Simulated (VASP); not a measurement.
# CaS (Fm-3m) in VASP: further runs

Runs on CaS. Level: PBE. Tasks: single point.

Everything below comes from runs of VASP 6.6.1. Logs are shortened: lines on timing, memory, paths and dates and some standing lists are left out, and cuts for length are marked.

## Step 1: The cell of the first run

It takes space group Fm-3m (No. 225, cubic). The conventional cell has a = 5.704 Å, b = 5.704 Å, c = 5.704 Å, α = 90.00°, β = 90.00°, γ = 90.00°. Ca (site symmetry m-3m) has 6 S at 2.85 Å within 3.8 Å. Within 3.8 Å of S (site symmetry m-3m) lie 6 Ca at 2.85 Å.

## Step 2: Single point, PBE

INCAR

```
SYSTEM = CaS
PREC     = Accurate       ! precision mode
ENCUT    = 500            ! plane-wave cutoff, eV
EDIFF    = 1E-6           ! SCF threshold, eV
ISMEAR   = 0              ! smearing method
SIGMA    = 0.1            ! smearing width, eV
LREAL    = .False.        ! projectors in reciprocal space
LASPH    = .True.         ! aspherical terms in the spheres
NELM     = 120            ! most SCF steps
ALGO     = Normal         ! electronic algorithm
ISIF     = 2              ! what is computed and relaxed
LWAVE    = .False.        ! write WAVECAR
LCHARG   = .True.         ! write CHGCAR
GGA      = PE             ! functional
LELF     = .True.         ! ELF
LVHAR    = .True.       
NBANDS   = 15             ! bands
GGA_COMPAT= .False.
```

KPOINTS

```
regular mesh
0
Gamma
  6 6 6
  0 0 0
```

POSCAR

```
CaS
1.0
    0.0000000000      2.8517888031      2.8517888031
    2.8517888031      0.0000000000      2.8517888031
    2.8517888031      2.8517888031      0.0000000000
Ca S
1 1
Direct
    0.5000000000      0.5000000000      0.5000000000
    0.0000000000      0.0000000000      0.0000000000
```

Potentials or basis: VASP PAW PBE potentials, release 64 (Ca_sv, S).

The run is started by

```console
$ cat potpaw_PBE.64/Ca_sv/POTCAR potpaw_PBE.64/S/POTCAR > POTCAR
$ mpirun -np 1 vasp_std > vasp.out
```

OUTCAR:

```text
SYSTEM = CaS
   PREC = Accurate
   ENCUT = 500
   EDIFF = 1E-6
   ISMEAR = 0
   LREAL = .False.
   LASPH = .True.
   NELM = 120
   ISIF = 2
   GGA = PE

 ion  position               nearest neighbor table
   1  0.500  0.500  0.500-   2 2.85   2 2.85   2 2.85   2 2.85   2 2.85   2 2.85
   2  0.000  0.000  0.000-   1 2.85   1 2.85   1 2.85   1 2.85   1 2.85   1 2.85

  LATTYP: Found a face centered cubic cell.
 ALAT       =     5.7035776062

  Lattice vectors:

 A1 = (   0.0000000000,   2.8517888031,   2.8517888031)
 A2 = (   2.8517888031,   0.0000000000,   2.8517888031)
 A3 = (   2.8517888031,   2.8517888031,   0.0000000000)

Analysis of symmetry for initial positions (statically):
=====================================================================
 Subroutine PRICEL returns:
 Original cell was already a primitive cell.

 Routine SETGRP: Setting up the symmetry group for a
 face centered cubic supercell.

 Subroutine GETGRP returns: Found 48 space group operations
 (whereof 48 operations were pure point group operations)
 out of a pool of 48 trial point group operations.

The static configuration has the point symmetry O_h .

Analysis of symmetry for dynamics (positions and initial velocities):
=====================================================================
 Subroutine PRICEL returns:
 Original cell was already a primitive cell.

 Routine SETGRP: Setting up the symmetry group for a
 face centered cubic supercell.

 Subroutine GETGRP returns: Found 48 space group operations
 (whereof 48 operations were pure point group operations)
 out of a pool of 48 trial point group operations.

The dynamic configuration has the point symmetry O_h .

 Subroutine INISYM returns: Found 48 space group operations
 (whereof 48 operations are pure point group operations),
 and found     1 'primitive' translations

----------------------------------------------------------------------------------------

                                     Primitive cell

  volume of cell :      46.3855

  direct lattice vectors                    reciprocal lattice vectors
     0.000000000  2.851788803  2.851788803    -0.175328551  0.175328551  0.175328551
     2.851788803  0.000000000  2.851788803     0.175328551 -0.175328551  0.175328551
     2.851788803  2.851788803  0.000000000     0.175328551  0.175328551 -0.175328551

  length of vectors
     4.033038402  4.033038402  4.033038402     0.303677959  0.303677959  0.303677959

  position of ions in fractional coordinates (direct lattice)
     0.500000000  0.500000000  0.500000000
     0.000000000  0.000000000  0.000000000

  ion indices of the primitive-cell ions
   primitive index   ion index
                 1           1
                 2           2

----------------------------------------------------------------------------------------

 KPOINTS: regular mesh

Automatic generation of k-mesh.
 Grid dimensions read from file:
 generate k-points for:    6    6    6

 Generating k-lattice:

  Cartesian coordinates                     Fractional coordinates (reciprocal lattice)
    -0.029221425  0.029221425  0.029221425     0.166666667  0.000000000  0.000000000
     0.029221425 -0.029221425  0.029221425     0.000000000  0.166666667  0.000000000
     0.029221425  0.029221425 -0.029221425     0.000000000  0.000000000  0.166666667

  Length of vectors
     0.050612993  0.050612993  0.050612993

  Shift w.r.t. Gamma in fractional coordinates (k-lattice)
     0.000000000  0.000000000  0.000000000

 Subroutine IBZKPT returns following result:
 ===========================================

 Found     16 irreducible k-points:

 Following reciprocal coordinates:
            Coordinates               Weight
  0.000000  0.000000  0.000000      1.000000
  0.166667  0.000000  0.000000      8.000000
  0.333333  0.000000  0.000000      8.000000
  0.500000  0.000000  0.000000      4.000000
  0.166667  0.166667  0.000000      6.000000
  0.333333  0.166667  0.000000     24.000000
[... 8 lines left out ...]
 -0.333333  0.333333  0.166667     24.000000
 -0.333333  0.500000  0.166667     12.000000
   k-points           NKPTS =     16   k-points in BZ     NKDIM =     16   number of bands    NBANDS=     15
   number of dos      NEDOS =    301   number of ions     NIONS =      2
   total plane-waves  NPLWV =  27000
   dimension x,y,z NGX =    30 NGY =   30 NGZ =   30
   dimension x,y,z NGXF=    60 NGYF=   60 NGZF=   60
   ions per type =               1   1
   NGX,Y,Z   is equivalent  to a cutoff of  12.37, 12.37, 12.37 a.u.
   NGXF,Y,Z  is equivalent  to a cutoff of  24.73, 24.73, 24.73 a.u.
 SYSTEM =  CaS
   PREC   = accura    normal or accurate (medium, high low for compatibility)
   ISTART =      0    job   : 0-new  1-cont  2-samecut
   ICHARG =      2    charge: 1-file 2-atom 10-const
   ISPIN  =      1    spin polarized calculation?
   LNONCOLLINEAR =      F non collinear calculations
   LSORBIT =      F    spin-orbit coupling
   LASPH  =      T    aspherical Exc in radial PAW
   ENCUT  =  500.0 eV  36.75 Ry    6.06 a.u.   7.35  7.35  7.35*2*pi/ulx,y,z
   NELM   =    120;   NELMIN=  2; NELMDL= -5     # of ELM steps
   EDIFF  = 0.1E-05   stopping-criterion for ELM
   LREAL  =      F    real-space projection
   EDIFFG = 0.1E-04   stopping-criterion for IOM
   NSW    =      0    number of steps for IOM
   IBRION =     -1    ionic relax: 0-MD 1-quasi-New 2-CG
   NFREE  =      0    steps in history (QN), initial steepest desc. (CG)
   ISIF   =      2    stress and relaxation
   ISYM   =      2    0-nonsym 1-usesym 2-fastsym
   POTIM  = 0.5000    time-step for ionic-motion
   TEBEG  =    0.0;   TEEND  =   0.0 temperature during run
   PSTRESS=    0.0 pullay stress
   NELECT =      16.0000    total number of electrons
   NUPDOWN=      -1.0000    fix difference up-down
   EMIN   =  10.00;   EMAX   =-10.00  energy-range for DOS
   EFERMI =   0.00;   METHOD = LEGACY
   ISMEAR =     0;   SIGMA  =   0.10  broadening in eV -4-tet -1-fermi 0-gaus
   EFERMI_NEDOS =   21; number of points for ismear=-14 and -15
   IALGO  =     38    algorithm
   IMIX   =      4    mixing-type and parameters
     AMIX     =   0.40;   BMIX     =  1.00
     AMIX_MAG =   1.60;   BMIX_MAG =  1.00
  volume/ion in A,a.u.               =      23.19       156.51
  Fermi-wavevector in a.u.,A,eV,Ry     =   1.148120  2.169633 17.934937  1.318181
  Thomas-Fermi vector in A             =   2.284797
   LORBIT       =      0    0 simple, 1 ext, 2 COOP (PROOUT), +10 PAW based schemes
   GGA     = PE    functional components
   LHFCALC =     F    Hartree Fock is set to
   AEXX    =    0.0000 exact exchange contribution
   IVDW    =     0    specifies the selected vdW correction
   LEPSILON=     F    determine dielectric tensor
   LRPA    =     F    only Hartree local field effects (RPA)
 non-spin polarized calculation
 Gauss-broadening in eV      SIGMA  =   0.10
  energy-cutoff  :      500.00
  volume of cell :       46.39
 maximum number of plane-waves:      1243
 NGX is ok and might be reduce to    30
   NGX = 15   NGY = 15   NGZ = 15

 number of electron      16.0000004 magnetization

 Free energy of the ion-electron system (eV)
  ---------------------------------------------------
  ext. energy  EPLUGINS =         0.00000000
  ---------------------------------------------------
  free energy    TOTEN  =       -10.36398672 eV

  energy without entropy =      -10.36398672  energy(sigma->0) =      -10.36398672

 E-fermi :   3.2174     XC(G=0):  -9.2957

 val. band max:        2.6966173116   @ k =   0.0000   0.0000   0.0000
 cond. band min:       5.0633835974   @ k =   0.5000   0.5000   0.0000
 fundamental gap:      2.3667662858
 Fermi energy:         3.2174199885

 k-point     1 :       0.0000    0.0000    0.0000
  band No.  band energies     occupation
      1     -36.5175      2.00000
      2     -17.4969      2.00000
      3     -17.4969      2.00000
      4     -17.4969      2.00000
      5      -8.6143      2.00000
      6       2.6966      2.00000
      7       2.6966      2.00000
      8       2.6966      2.00000
      9       6.8157      0.00000
     10       6.8613      0.00000
     11       6.8613      0.00000
     12       6.8613      0.00000
     13       7.4511      0.00000
     14       7.4511      0.00000
     15      13.5512      0.00000

 k-point     2 :       0.1667    0.0000    0.0000
  band No.  band energies     occupation
      1     -36.5147      2.00000
      2     -17.5387      2.00000
      3     -17.5001      2.00000
      4     -17.5001      2.00000
      5      -8.4307      2.00000
      6       1.6583      2.00000
      7       2.3328      2.00000
      8       2.3328      2.00000
      9       6.8670      0.00000
     10       7.2479      0.00000
     11       7.2479      0.00000
     12       8.0441      0.00000
     13       8.1458      0.00000
     14       8.1458      0.00000
     15      13.5448      0.00000

 k-point     3 :       0.3333    0.0000    0.0000
  band No.  band energies     occupation
      1     -36.5092      2.00000
      2     -17.6203      2.00000
      3     -17.5065      2.00000
      4     -17.5065      2.00000
      5      -8.0327      2.00000
      6       0.2202      2.00000
      7       1.7766      2.00000
      8       1.7766      2.00000
      9       7.2286      0.00000
     10       8.1704      0.00000
     11       8.1704      0.00000
     12       9.3385      0.00000
     13       9.6452      0.00000
     14       9.6452      0.00000
     15      12.8987      0.00000
[... 199 lines left out ...]
 k-point    15 :      -0.3333    0.3333    0.1667
  band No.  band energies     occupation
      1     -36.5037      2.00000
      2     -17.6109      2.00000
      3     -17.5631      2.00000
      4     -17.5328      2.00000
      5      -7.8638      2.00000
      6       0.3862      2.00000
      7       1.0622      2.00000
      8       1.4638      2.00000
      9       7.5888      0.00000
     10       7.7122      0.00000
     11       9.1660      0.00000
     12       9.2928      0.00000
     13       9.3381      0.00000
     14      11.3402      0.00000
     15      11.9765      0.00000

 k-point    16 :      -0.3333    0.5000    0.1667
  band No.  band energies     occupation
      1     -36.5029      2.00000
      2     -17.5987      2.00000
      3     -17.5626      2.00000
      4     -17.5519      2.00000
      5      -7.9100      2.00000
      6       0.6482      2.00000
      7       1.3005      2.00000
      8       1.3231      2.00000
      9       6.3704      0.00000
     10       8.5855      0.00000
     11       8.5923      0.00000
     12       9.2052      0.00000
     13       9.4725      0.00000
     14      10.5139      0.00000
     15      12.6642      0.00000

------------------------ aborting loop because EDIFF is reached ----------------------------------------

  FORCE on cell =-STRESS in cart. coord.  units (eV):
  Direction    XX          YY          ZZ          XY          YZ          ZX
  --------------------------------------------------------------------------------------
  -------------------------------------------------------------------------------------
  Total        0.1157678      0.1157678      0.1157678      0.0000000      0.0000000     -0.0000000
  in kB        3.9986754      3.9986754      3.9986754      0.0000000      0.0000000     -0.0000000
  external PRESSURE =       3.9986754 kB  Pullay stress =       0.0000000 kB

 VOLUME and BASIS-vectors are now :
 -----------------------------------------------------------------------------
  energy-cutoff  :      500.00
  volume of cell :       46.39
      direct lattice vectors                 reciprocal lattice vectors
     0.000000000  2.851788803  2.851788803    -0.175328551  0.175328551  0.175328551
     2.851788803  0.000000000  2.851788803     0.175328551 -0.175328551  0.175328551
     2.851788803  2.851788803  0.000000000     0.175328551  0.175328551 -0.175328551

 POSITION                                       TOTAL-FORCE (eV/Angst)
 -----------------------------------------------------------------------------------
      2.85179      2.85179      2.85179         0.000000      0.000000      0.000000
      0.00000      0.00000      0.00000        -0.000000     -0.000000      0.000000
 -----------------------------------------------------------------------------------
    total drift:                                0.000000      0.000000      0.000000

  FREE ENERGIE OF THE ION-ELECTRON SYSTEM (eV)
  ---------------------------------------------------
  free  energy   TOTEN  =       -10.3639867185 eV

  energy  without entropy=      -10.3639867185  energy(sigma->0) =      -10.36398672
```

Run time: 8.4 s. Hardware: 1 thread of Intel Xeon 6975P-C (Granite Rapids), shared host; peak memory 0.16 GiB.

Results:

* Free energy: -10.3640 eV
* Pressure: 0.4 GPa
* Band gap on the k mesh: 2.37 eV (least direct gap 3.17 eV)

## Step 3: Single point, PBE

This run uses another cell than the first one, of 23.51 Å³/atom.

INCAR

```
ALGO     = Normal         # electronic algorithm
EDIFF    = 1E-6           # SCF threshold, eV
ENCUT    = 500            # plane-wave cutoff, eV
GGA      = PE             # functional
GGA_COMPAT= F            
ISIF     = 2              # what is computed and relaxed
ISMEAR   = 0              # smearing method
LASPH    = T              # aspherical terms in the spheres
LCHARG   = F              # write CHGCAR
LREAL    = F              # projectors in reciprocal space
LWAVE    = F              # write WAVECAR
NBANDS   = 15             # bands
NELM     = 120            # most SCF steps
PREC     = Accurate       # precision mode
SIGMA    = 0.1            # smearing width, eV
```

KPOINTS

```
k-points
0
Gamma
  6 6 6
```

POSCAR

```
CaS
1.0
    0.0000000000      2.8646694463      2.8646694463
    2.8646694463      0.0000000000      2.8646694463
    2.8646694463      2.8646694463      0.0000000000
Ca S
1 1
Direct
    0.5000000000      0.5000000000      0.5000000000
    0.0000000000      0.0000000000      0.0000000000
```

Potentials or basis: VASP PAW PBE potentials, release 64 (Ca_sv, S).

The run is started by

```console
$ cat potpaw_PBE.64/Ca_sv/POTCAR potpaw_PBE.64/S/POTCAR > POTCAR
$ mpirun -np 1 vasp_std > vasp.out
```

It took 7.6 s on 1 thread of Intel Xeon 6975P-C (Granite Rapids), shared host; peak memory 0.16 GiB.

Results (log left out):

```yaml
Free_energy: -10.3643 eV
Pressure: -0.4 GPa
Band_gap_on_the_k_mesh: 2.40 eV (least direct gap 3.19 eV)
```

Levels at points of the mesh, in eV from the valence-band top:
```csv
k point,band 6,band 7,band 8,band 9,band 10,band 11
"(0.00, 0.00, 0.00)",0.00,0.00,0.00,4.04,4.17,4.17
"(0.50, 0.00, 0.00)",-3.03,-1.12,-1.12,5.18,6.00,6.14
"(0.50, 0.50, 0.00)",-2.24,-0.79,-0.79,2.40,5.57,5.93
```

A k mesh can miss the band edges.

## Step 4: Single point, PBE

This run uses another cell than the first one, of 23.29 Å³/atom.

INCAR

```
SYSTEM = CaS
ALGO = Normal
EDIFF = 1E-6
ENCUT = 500
GGA = PE
GGA_COMPAT = .FALSE.
ISIF = 2
ISMEAR = 0
LASPH = .TRUE.
LCHARG = .FALSE.
LREAL = .FALSE.
LWAVE = .FALSE.
NBANDS = 15
NELM = 120
PREC = Accurate
SIGMA = 0.02
```

KPOINTS

```
k-points
0
G
  8 8 8
  0 0 0
```

POSCAR

```
CaS
1.0
    0.0000000000      2.8559026101      2.8559026101
    2.8559026101      0.0000000000      2.8559026101
    2.8559026101      2.8559026101      0.0000000000
Ca S
1 1
Direct
    0.5000000000      0.5000000000      0.5000000000
    0.0000000000      0.0000000000      0.0000000000
```

The run is started by

```console
$ cat potpaw_PBE.64/Ca_sv/POTCAR potpaw_PBE.64/S/POTCAR > POTCAR
$ mpirun -np 1 vasp_std > vasp.out
```

It took 11 s on 1 thread of Intel Xeon 6975P-C (Granite Rapids), shared host; peak memory 0.16 GiB.

The run converged. Its results:

* Free energy: -10.3649 eV
* Pressure: 0.1 GPa
* Band gap on the k mesh: 2.38 eV (least direct gap 3.18 eV)

Levels at points of the mesh, in eV from the valence-band top:
```csv
k point,band 6,band 7,band 8,band 9,band 10,band 11
"(0.00, 0.00, 0.00)",0.00,0.00,0.00,4.09,4.17,4.17
"(0.50, 0.00, 0.00)",-3.06,-1.14,-1.14,5.20,6.03,6.17
"(0.50, 0.50, 0.00)",-2.26,-0.80,-0.80,2.38,5.59,5.98
```

A k mesh can miss the band edges.

## Step 5: The runs side by side

| cell | k mesh | smearing | gap on the mesh (eV) | pressure (GPa) |
| --- | --- | --- | --- | --- |
| a = 4.033 Å, angles 60.0°, 2 atoms | 6 × 6 × 6 | gaussian 0.1 eV | 2.37 | 0.4 |
| a = 4.051 Å, angles 60.0°, 2 atoms | 6 × 6 × 6 | gaussian 0.1 eV | 2.40 | -0.4 |
| a = 4.039 Å, angles 60.0°, 2 atoms | 8 × 8 × 8 | gaussian 0.02 eV | 2.38 | 0.1 |

Alike in all rows: task single point; level PBE; potentials or basis VASP PAW PBE potentials, release 64 (Ca_sv, S); no spin polarisation; cutoff (eV) 500.

Absolute energies hang on the potentials; compare differences alone.
